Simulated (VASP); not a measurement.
# InGaP2 (R3m) in VASP: a series of runs

InGaP2 is run at these levels: PBEsol; tasks: single point.

Program: VASP 6.6.1. These are calculated values, not measurements. Logs are shortened: lines on timing, memory, paths and dates and some standing lists are left out, and cuts for length are marked.

### 1 The cell of the first run

The structure is trigonal, space group R3m (No. 160). Conventional cell: a = 4.055 Å, b = 4.055 Å, c = 19.903 Å, α = 90.00°, β = 90.00°, γ = 120.00°. In (site symmetry 3m) has 4 P at 2.52 to 2.58 Å within 3.3 Å. Ga (site symmetry 3m) has 4 P at 2.38 to 2.45 Å within 3.1 Å. P (site symmetry 3m) has 1 Ga at 2.38 Å and 3 In at 2.52 Å within 3.1 Å. Within 3.2 Å of P (site symmetry 3m) lie 3 Ga at 2.45 Å and 1 In at 2.58 Å.

### 2 Single point, PBEsol

INCAR

```
SYSTEM = InGaP2
PREC = Accurate
ENCUT = 500
EDIFF = 1E-6
ISMEAR = 0
SIGMA = 0.01
LREAL = .False.
LASPH = .True.
NELM = 120
ALGO = Normal
ISIF = 2
LWAVE = .False.
LCHARG = .True.
GGA = PS
LELF = .True.
LVHAR = .True.
NBANDS = 26
GGA_COMPAT = .False.
```

KPOINTS

```
regular mesh
0
Gamma
  7 7 7
  0 0 0
```

POSCAR

```
InGaP2
1.0
    2.0273720000      1.1705040000      6.6343430000
   -2.0273720000      1.1705040000      6.6343430000
    0.0000000000     -2.3410070000      6.6343430000
In Ga P
1 1 2
Direct
    0.5002470000      0.5002470000      0.5002470000
    0.0002190000      0.0002190000      0.0002190000
    0.1195750000      0.1195750000      0.1195750000
    0.6299580000      0.6299580000      0.6299580000
```

Potentials or basis: VASP PAW PBE potentials, release 64 (In_d, Ga_d, P).

Started as:

```sh
$ cat potpaw_PBE.64/In_d/POTCAR potpaw_PBE.64/Ga_d/POTCAR potpaw_PBE.64/P/POTCAR > POTCAR
$ mpirun -np 1 vasp_std > vasp.out
```

OUTCAR:

```text
SYSTEM = InGaP2
   PREC = Accurate
   ENCUT = 500
   EDIFF = 1E-6
   ISMEAR = 0
   LREAL = .False.
   LASPH = .True.
   NELM = 120
   ISIF = 2
   GGA = PS

 ion  position               nearest neighbor table
   1  0.500  0.500  0.500-   3 2.52   3 2.52   3 2.52   4 2.58
   2  0.000  0.000  0.000-   3 2.38   4 2.45   4 2.45   4 2.45
   3  0.120  0.120  0.120-   2 2.38   1 2.52   1 2.52   1 2.52
   4  0.630  0.630  0.630-   2 2.45   2 2.45   2 2.45   1 2.58

  LATTYP: Found a trigonal (rhomboedric) cell.
 ALAT       =     7.0352557794
 COS(alpha) =     0.8339124416

  Lattice vectors:

 A1 = (   2.0273720000,   1.1705040000,   6.6343430000)
 A2 = (  -2.0273720000,   1.1705040000,   6.6343430000)
 A3 = (   0.0000000000,  -2.3410070000,   6.6343430000)

Analysis of symmetry for initial positions (statically):
=====================================================================
 Subroutine PRICEL returns:
 Original cell was already a primitive cell.

 Routine SETGRP: Setting up the symmetry group for a
 trigonal (rhombohedral) supercell.

 Subroutine GETGRP returns: Found  6 space group operations
 (whereof  6 operations were pure point group operations)
 out of a pool of 12 trial point group operations.

The static configuration has the point symmetry C_3v.

Analysis of symmetry for dynamics (positions and initial velocities):
=====================================================================
 Subroutine PRICEL returns:
 Original cell was already a primitive cell.

 Routine SETGRP: Setting up the symmetry group for a
 trigonal (rhombohedral) supercell.

 Subroutine GETGRP returns: Found  6 space group operations
 (whereof  6 operations were pure point group operations)
 out of a pool of 12 trial point group operations.

The dynamic configuration has the point symmetry C_3v.

 Subroutine INISYM returns: Found  6 space group operations
 (whereof  6 operations are pure point group operations),
 and found     1 'primitive' translations

----------------------------------------------------------------------------------------

                                     Primitive cell

  volume of cell :      94.4616

  direct lattice vectors                    reciprocal lattice vectors
     2.027372000  1.170504000  6.634343000     0.246624694  0.142388846  0.050243601
[... 89 lines left out ...]
   NELM   =    120;   NELMIN=  2; NELMDL= -5     # of ELM steps
   EDIFF  = 0.1E-05   stopping-criterion for ELM
   LREAL  =      F    real-space projection
   EDIFFG = 0.1E-04   stopping-criterion for IOM
   NSW    =      0    number of steps for IOM
   IBRION =     -1    ionic relax: 0-MD 1-quasi-New 2-CG
   NFREE  =      0    steps in history (QN), initial steepest desc. (CG)
   ISIF   =      2    stress and relaxation
   ISYM   =      2    0-nonsym 1-usesym 2-fastsym
   POTIM  = 0.5000    time-step for ionic-motion
   TEBEG  =    0.0;   TEEND  =   0.0 temperature during run
   PSTRESS=    0.0 pullay stress
   NELECT =      36.0000    total number of electrons
   NUPDOWN=      -1.0000    fix difference up-down
   EMIN   =  10.00;   EMAX   =-10.00  energy-range for DOS
   EFERMI =   0.00;   METHOD = LEGACY
   ISMEAR =     0;   SIGMA  =   0.01  broadening in eV -4-tet -1-fermi 0-gaus
   EFERMI_NEDOS =   21; number of points for ismear=-14 and -15
   IALGO  =     38    algorithm
   IMIX   =      4    mixing-type and parameters
     AMIX     =   0.40;   BMIX     =  1.00
     AMIX_MAG =   1.60;   BMIX_MAG =  1.00
  volume/ion in A,a.u.               =      23.62       159.36
  Fermi-wavevector in a.u.,A,eV,Ry     =   1.186927  2.242966 19.167817  1.408795
  Thomas-Fermi vector in A             =   2.323089
   LORBIT       =      0    0 simple, 1 ext, 2 COOP (PROOUT), +10 PAW based schemes
   GGA     = PS    functional components
   LHFCALC =     F    Hartree Fock is set to
   AEXX    =    0.0000 exact exchange contribution
   IVDW    =     0    specifies the selected vdW correction
   LEPSILON=     F    determine dielectric tensor
   LRPA    =     F    only Hartree local field effects (RPA)
 non-spin polarized calculation
 Gauss-broadening in eV      SIGMA  =   0.01
  energy-cutoff  :      500.00
  volume of cell :       94.46
 maximum number of plane-waves:      2437
 NGX is ok and might be reduce to    54
   NGX = 25   NGY = 25   NGZ = 25

 number of electron      35.9999996 magnetization

 Free energy of the ion-electron system (eV)
  ---------------------------------------------------
  ext. energy  EPLUGINS =         0.00000000
  ---------------------------------------------------
  free energy    TOTEN  =       -18.89793233 eV

  energy without entropy =      -18.89793233  energy(sigma->0) =      -18.89793233

 E-fermi :   4.5986     XC(G=0):  -9.5560

 val. band max:        4.5445967905   @ k =   0.0000   0.0000   0.0000
 cond. band min:       5.0222692265   @ k =   0.0000   0.0000   0.0000
 fundamental gap:      0.4776724360
 Fermi energy:         4.5985653417

 k-point     1 :       0.0000    0.0000    0.0000
  band No.  band energies     occupation
      1     -10.1401      2.00000
      2     -10.0816      2.00000
      3     -10.0816      2.00000
      4     -10.0225      2.00000
      5     -10.0225      2.00000
      6      -9.6234      2.00000
[... 685 lines left out ...]
     25      10.1704      0.00000
     26      11.4294      0.00000

 [... further k-points ...]

------------------------ aborting loop because EDIFF is reached ----------------------------------------

  FORCE on cell =-STRESS in cart. coord.  units (eV):
  Direction    XX          YY          ZZ          XY          YZ          ZX
  --------------------------------------------------------------------------------------
  -------------------------------------------------------------------------------------
  Total       -1.5527619     -1.5527616     -1.5747891      0.0000000     -0.0000001     -0.0000000
  in kB      -26.3366213    -26.3366167    -26.7102275      0.0000000     -0.0000013     -0.0000000
  external PRESSURE =     -26.4611552 kB  Pullay stress =       0.0000000 kB

 VOLUME and BASIS-vectors are now :
 -----------------------------------------------------------------------------
  energy-cutoff  :      500.00
  volume of cell :       94.46
      direct lattice vectors                 reciprocal lattice vectors
     2.027372000  1.170504000  6.634343000     0.246624694  0.142388846  0.050243601
    -2.027372000  1.170504000  6.634343000    -0.246624694  0.142388846  0.050243601
     0.000000000 -2.341007000  6.634343000     0.000000000 -0.284777693  0.050243623

 POSITION                                       TOTAL-FORCE (eV/Angst)
 -----------------------------------------------------------------------------------
      0.00000      0.00000      9.95643         0.000000      0.000000      0.034507
      0.00000      0.00000      0.00436         0.000000      0.000000      0.015900
      0.00000      0.00000      2.37990         0.000000      0.000000      0.003580
      0.00000      0.00000     12.53807         0.000000     -0.000000     -0.053988
 -----------------------------------------------------------------------------------
    total drift:                               -0.000000      0.000004      0.000232

  FREE ENERGIE OF THE ION-ELECTRON SYSTEM (eV)
  ---------------------------------------------------
  free  energy   TOTEN  =       -18.8979323280 eV

  energy  without entropy=      -18.8979323280  energy(sigma->0) =      -18.89793233
```

It took 8.3 min on 1 thread of Intel Xeon 8481C, shared host; peak memory 0.45 GiB.

What came out:

```
Free energy            : -18.8979 eV
Pressure               : -2.6 GPa
Largest force          : 0.054 eV/Å
Band gap on the k mesh : 0.48 eV
```

Forces on the atoms (eV/Å):
```
In   0.000  0.000  0.035
Ga   0.000  0.000  0.016
P    0.000  0.000  0.004
P    0.000  0.000 -0.054
```

Levels at points of the mesh, in eV from the valence-band top:
```
           k point  band 15  band 16  band 17  band 18  band 19  band 20  band 21  band 22
(0.00, 0.00, 0.00)    -1.17    -0.18     0.00     0.00     0.48     1.51     3.75     3.75
```

Caveat: semilocal functionals underestimate gaps, and a narrow one can read as zero; the PAW data sets were made with another functional, which shifts forces and pressure a little; spin-orbit coupling is left out, which moves the levels of the heavy elements.

### 3 Single point, PBEsol

INCAR

```
ALGO = Normal
EDIFF = 1E-6
ENCUT = 500
GGA = PS
GGA_COMPAT = F
ISIF = 2
ISMEAR = 0
LASPH = T
LCHARG = T
LELF = T
LREAL = F
LVHAR = T
LWAVE = F
NBANDS = 26
NELM = 120
PREC = Accurate
SIGMA = 0.01
```

KPOINTS

```
k-points
0
Gamma
  7 7 7
```

POSCAR is that of step 2.

Potentials or basis: VASP PAW PBE potentials, release 64 (In_d, Ga_d, P).

Started as:

```sh
$ cat potpaw_PBE.64/In_d/POTCAR potpaw_PBE.64/Ga_d/POTCAR potpaw_PBE.64/P/POTCAR > POTCAR
$ mpirun -np 1 vasp_std > vasp.out
```

OUTCAR:

```text
EDIFF = 1E-6
   ENCUT = 500
   GGA = PS
   ISIF = 2
   ISMEAR = 0
   LASPH = T
   LREAL = F
   NELM = 120
   PREC = Accurate

 ion  position               nearest neighbor table
   1  0.500  0.500  0.500-   3 2.52   3 2.52   3 2.52   4 2.58
   2  0.000  0.000  0.000-   3 2.38   4 2.45   4 2.45   4 2.45
   3  0.120  0.120  0.120-   2 2.38   1 2.52   1 2.52   1 2.52
   4  0.630  0.630  0.630-   2 2.45   2 2.45   2 2.45   1 2.58

  LATTYP: Found a trigonal (rhomboedric) cell.
 ALAT       =     7.0352557794
 COS(alpha) =     0.8339124416

  Lattice vectors:

 A1 = (   2.0273720000,   1.1705040000,   6.6343430000)
 A2 = (  -2.0273720000,   1.1705040000,   6.6343430000)
 A3 = (   0.0000000000,  -2.3410070000,   6.6343430000)

Analysis of symmetry for initial positions (statically):
=====================================================================
 Subroutine PRICEL returns:
 Original cell was already a primitive cell.

 Routine SETGRP: Setting up the symmetry group for a
 trigonal (rhombohedral) supercell.

 Subroutine GETGRP returns: Found  6 space group operations
 (whereof  6 operations were pure point group operations)
 out of a pool of 12 trial point group operations.

The static configuration has the point symmetry C_3v.

Analysis of symmetry for dynamics (positions and initial velocities):
=====================================================================
 Subroutine PRICEL returns:
 Original cell was already a primitive cell.

 Routine SETGRP: Setting up the symmetry group for a
 trigonal (rhombohedral) supercell.

 Subroutine GETGRP returns: Found  6 space group operations
 (whereof  6 operations were pure point group operations)
 out of a pool of 12 trial point group operations.

The dynamic configuration has the point symmetry C_3v.

[... 118 lines left out ...]
   EFERMI_NEDOS =   21; number of points for ismear=-14 and -15
   IALGO  =     38    algorithm
   IMIX   =      4    mixing-type and parameters
     AMIX     =   0.40;   BMIX     =  1.00
     AMIX_MAG =   1.60;   BMIX_MAG =  1.00
  volume/ion in A,a.u.               =      23.62       159.36
  Fermi-wavevector in a.u.,A,eV,Ry     =   1.186927  2.242966 19.167817  1.408795
  Thomas-Fermi vector in A             =   2.323089
   LORBIT       =      0    0 simple, 1 ext, 2 COOP (PROOUT), +10 PAW based schemes
   GGA     = PS    functional components
   LHFCALC =     F    Hartree Fock is set to
   AEXX    =    0.0000 exact exchange contribution
   IVDW    =     0    specifies the selected vdW correction
   LEPSILON=     F    determine dielectric tensor
   LRPA    =     F    only Hartree local field effects (RPA)
 non-spin polarized calculation
 Gauss-broadening in eV      SIGMA  =   0.01
  energy-cutoff  :      500.00
  volume of cell :       94.46
 maximum number of plane-waves:      2437
 NGX is ok and might be reduce to    54
   NGX = 25   NGY = 25   NGZ = 25

 number of electron      35.9999996 magnetization

 Free energy of the ion-electron system (eV)
  ---------------------------------------------------
  ext. energy  EPLUGINS =         0.00000000
  ---------------------------------------------------
  free energy    TOTEN  =       -18.89793233 eV

  energy without entropy =      -18.89793233  energy(sigma->0) =      -18.89793233

 E-fermi :   4.5986     XC(G=0):  -9.5560

 val. band max:        4.5445967905   @ k =   0.0000   0.0000   0.0000
 cond. band min:       5.0222692265   @ k =   0.0000   0.0000   0.0000
 fundamental gap:      0.4776724360
 Fermi energy:         4.5985653417

 k-point     1 :       0.0000    0.0000    0.0000
  band No.  band energies     occupation
      1     -10.1401      2.00000
      2     -10.0816      2.00000
      3     -10.0816      2.00000
      4     -10.0225      2.00000
      5     -10.0225      2.00000
      6      -9.6234      2.00000
[... 685 lines left out ...]
     25      10.1704      0.00000
     26      11.4294      0.00000

 [... further k-points ...]

------------------------ aborting loop because EDIFF is reached ----------------------------------------

  FORCE on cell =-STRESS in cart. coord.  units (eV):
  Direction    XX          YY          ZZ          XY          YZ          ZX
  --------------------------------------------------------------------------------------
  -------------------------------------------------------------------------------------
  Total       -1.5527619     -1.5527616     -1.5747891      0.0000000     -0.0000001     -0.0000000
  in kB      -26.3366213    -26.3366167    -26.7102275      0.0000000     -0.0000013     -0.0000000
  external PRESSURE =     -26.4611552 kB  Pullay stress =       0.0000000 kB

 VOLUME and BASIS-vectors are now :
 -----------------------------------------------------------------------------
  energy-cutoff  :      500.00
  volume of cell :       94.46
      direct lattice vectors                 reciprocal lattice vectors
     2.027372000  1.170504000  6.634343000     0.246624694  0.142388846  0.050243601
    -2.027372000  1.170504000  6.634343000    -0.246624694  0.142388846  0.050243601
     0.000000000 -2.341007000  6.634343000     0.000000000 -0.284777693  0.050243623

 POSITION                                       TOTAL-FORCE (eV/Angst)
 -----------------------------------------------------------------------------------
      0.00000      0.00000      9.95643         0.000000      0.000000      0.034507
      0.00000      0.00000      0.00436         0.000000      0.000000      0.015900
      0.00000      0.00000      2.37990         0.000000      0.000000      0.003580
      0.00000      0.00000     12.53807         0.000000     -0.000000     -0.053988
 -----------------------------------------------------------------------------------
    total drift:                               -0.000000      0.000004      0.000232

  FREE ENERGIE OF THE ION-ELECTRON SYSTEM (eV)
  ---------------------------------------------------
  free  energy   TOTEN  =       -18.8979323280 eV

  energy  without entropy=      -18.8979323280  energy(sigma->0) =      -18.89793233
```

OSZICAR:

```text
N       E                     dE             d eps       ncg     rms          rms(c)
DAV:   1     0.258776004487E+03    0.25878E+03   -0.16656E+04  2354   0.174E+03
DAV:   2     0.977193372458E+01   -0.24900E+03   -0.23996E+03  2392   0.396E+02
DAV:   3    -0.184905404632E+02   -0.28262E+02   -0.27945E+02  2886   0.129E+02
DAV:   4    -0.195336861118E+02   -0.10431E+01   -0.10398E+01  2820   0.258E+01
DAV:   5    -0.195697993809E+02   -0.36113E-01   -0.36095E-01  3324   0.456E+00    0.689E+00
DAV:   6    -0.189589696118E+02    0.61083E+00   -0.10480E+00  3210   0.148E+01    0.393E+00
DAV:   7    -0.189042037714E+02    0.54766E-01   -0.45111E-01  3552   0.408E+00    0.135E+00
DAV:   8    -0.188979534930E+02    0.62503E-02   -0.59785E-02  3102   0.270E+00    0.608E-01
DAV:   9    -0.188976466906E+02    0.30680E-03   -0.54434E-03  3296   0.975E-01    0.196E-01
DAV:  10    -0.188978486044E+02   -0.20191E-03   -0.62769E-04  2912   0.166E-01    0.127E-01
DAV:  11    -0.188979339702E+02   -0.85366E-04   -0.19466E-04  2614   0.125E-01    0.507E-02
DAV:  12    -0.188979314208E+02    0.25493E-05   -0.19118E-05  2706   0.299E-02    0.193E-02
DAV:  13    -0.188979323280E+02   -0.90711E-06   -0.31093E-06  2388   0.853E-03
   1 F= -.18897932E+02 E0= -.18897932E+02  d E =-.737678E-17
```

stdout:

```text
POSCAR found type information on POSCAR InGaP
 POSCAR found :  3 types and       4 ions
 scaLAPACK will be used
 -----------------------------------------------------------------------------
|                                                                             |
|                                                                             |
|     You enforced a specific xc type in the INCAR file but a different       |
|     I HOPE YOU KNOW WHAT YOU ARE DOING!                                     |
|                                                                             |
 -----------------------------------------------------------------------------

 LDA part: xc-table for (Slater+PW92), standard interpolation
 POSCAR, INCAR and KPOINTS ok, starting setup
 FFT: planning ... GRIDC
 FFT: planning ... GRID_SOFT
 FFT: planning ... GRID
 WAVECAR not read
 entering main loop
```

Run time: 3.9 min. Hardware: 1 thread of Intel Xeon 8481C, shared host; peak memory 0.45 GiB.

What came out:

| Item | Value |
| --- | --- |
| Free energy | -18.8979 eV |
| Pressure | -2.6 GPa |
| Largest force | 0.054 eV/Å |
| Band gap on the k mesh | 0.48 eV |

Forces in eV/Å, atoms in the order of the input:
```
In   0.000  0.000  0.035
Ga   0.000  0.000  0.016
P    0.000  0.000  0.004
P    0.000  0.000 -0.054
```

Levels at points of the mesh, in eV from the valence-band top:
```csv
k point,band 16,band 17,band 18,band 19,band 20,band 21
"(0.00, 0.00, 0.00)",-0.18,0.00,0.00,0.48,1.51,3.75
```

Caveat: semilocal functionals underestimate gaps, and a narrow one can read as zero; the PAW data sets were made with another functional, which shifts forces and pressure a little; spin-orbit coupling is left out, which moves the levels of the heavy elements. A k mesh can miss the band edges.
